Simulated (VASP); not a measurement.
PIr:

```
CELL_PARAMETERS angstrom
3.45642 0.00000 0.00000
0.00000 3.45642 0.00000
0.00000 0.00000 3.45642
ATOMIC_POSITIONS crystal
P 0.50000 0.50000 0.50000
Ir 0.00000 0.00000 0.00000
```

The cell was generated, and may not be a known phase.

```yaml
Program: VASP 6.6.1
Task: relaxation of cell and atoms
Functional: PBE
Potentials_or_basis: VASP PAW PBE potentials, release 64 (P, Ir)
Cutoff: 500 eV
k_mesh: 6 × 6 × 6
Occupations: gaussian, width 0.1 eV
Spin: no spin polarisation
```

At the start: pressure -32.9 GPa; volume 20.65 Å³/atom.

**Question.** Where does the relaxation end?

**Answer.** Over 5 steps the energy falls by 1068.0 meV/atom and the volume is 13.78 Å³/atom (-33.2 %); space group Pm-3m (No. 221, to 0.1 Å) before and after.

The path:
| step | energy change (eV) | largest force (eV/Å) | pressure (GPa) | volume (Å³) |
| --- | --- | --- | --- | --- |
| 1 | 0.0000 | 0.0000 | -32.90 | 41.29 |
| 2 | -0.0955 | 0.0000 | 128.99 | 20.79 |
| 3 | -2.1266 | 0.0000 | -4.73 | 28.20 |
| 4 | -2.1346 | 0.0000 | -1.88 | 27.81 |
| 5 | -2.1361 | 0.0000 | -0.01 | 27.57 |

Final structure:
```xyz
2
Lattice="3.0208 0.0000 0.0000 0.0000 3.0208 0.0000 0.0000 0.0000 3.0208" Properties=species:S:1:pos:R:3 pbc="T T T"
P     1.5104    1.5104    1.5104
Ir    0.0000    0.0000    0.0000
```

Caveat: the volume moved by over 15 % at a fixed basis, so the end points are rough.

The PBE cell relaxation behind this (2 atoms in its input) took 62 s (wall time) on one MPI rank of Intel Xeon 8481C. The command was `mpirun -np 1 vasp_std > vasp.out`. The host was shared, so the time is rough.
